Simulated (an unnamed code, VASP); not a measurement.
## One calculation of EuNi3, two programs

The input INCAR:

```
PREC = Accurate
ENCUT = 690
EDIFF = 1E-6
ISMEAR = -1
SIGMA = 0.05
LREAL = F
LASPH = T
NELM = 200
ALGO = Normal
ISIF = 2
LWAVE = F
LCHARG = T
ISPIN = 2
MAGMOM = 7 1 1 1
LORBIT = 11
LMAXMIX = 6
GGA = PE
LELF = T
LVHAR = T
NBANDS = 48
GGA_COMPAT = F
```

The input KPOINTS:

```
Automatic mesh
0
Gamma
  7 7 7
```

Contents of POSCAR:

```
EuNi3
1.0
    3.8353780452      0.0000000000      0.0000000000
    0.0000000000      3.8353780452      0.0000000000
    0.0000000000      0.0000000000      3.8353780452
Eu Ni
1 3
Direct
    0.0000000000      0.0000000000      0.0000000000
    0.5000000000      0.0000000000      0.5000000000
    0.0000000000      0.5000000000      0.5000000000
    0.5000000000      0.5000000000      0.0000000000
```

input.yaml

```yaml
crystal:
  lattice:
    - [3.8353780452, 0.0, 0.0]
    - [0.0, 3.8353780452, 0.0]
    - [0.0, 0.0, 3.8353780452]
  atoms:
    - { symbol: Eu, position: [0.0, 0.0, 0.0], spin: 7.0 }
    - { symbol: Ni, position: [0.5, 0.0, 0.5], spin: 1.0 }
    - { symbol: Ni, position: [0.0, 0.5, 0.5], spin: 1.0 }
    - { symbol: Ni, position: [0.5, 0.5, 0.0], spin: 1.0 }
hamiltonian:
  xc: pbe
  pseudopotentials: { kind: paw }
magnetization:
  spin_polarized: true
kpoints:
  mp_grid: { grid: [7, 7, 7] }
scf:
  occupations: { method: fermi_dirac, width: 0.05 }
output:
  forces: true
  stress: true
  eigenvalues: true
```

Alike in both runs: task single point; functional PBE; k mesh 7 × 7 × 7; occupations fermi-dirac, width 0.05 eV; collinear spin.

```csv
,VASP,unnamed code
version,VASP 6.6.1,unnamed code
potentials or method,"VASP PAW PBE potentials, release 64 (Eu, Ni_sv_GW)",unnamed-code PAW
plane-wave cutoff (eV),690,420
valence electrons in the cell,71,71
```

```csv
,VASP,unnamed code,unnamed code less VASP
gap on the k mesh at the Fermi level (eV),none,none,-
pressure (GPa),6.0,6.1,+0.11
net moment per atom (μB),1.48,1.48,-0.002
size of the moment on the site where the two differ most (μB),6.28,6.31,+0.028
```

Site moments also hang on the region over which each program counts them. A gap of «none» marks a metal or a gap that the smearing closes. With one functional, cell and mesh, what is left measures potentials, basis and numerics.

Spin-orbit coupling is off throughout.

Run times:

|  | VASP | unnamed code |
| --- | --- | --- |
| wall time | not given | 20 s |
| run on | 1 core | 2 threads |
| processor | Intel Xeon 6975P-C (Granite Rapids) | AMD EPYC 7571 |
| launch command | `mpirun -np 1 vasp_std > vasp.out` | `dft run input.yaml --threads 2 --pin off --max-ram 5120MiB --backend cpu --events-out ev --progress --plain --runs-dir out` |

Each run was timed once on a host shared with other jobs, which can slow it. A run may also have computed things that aren't shown. The unnamed code was a development build. These times show the scale of the cost.
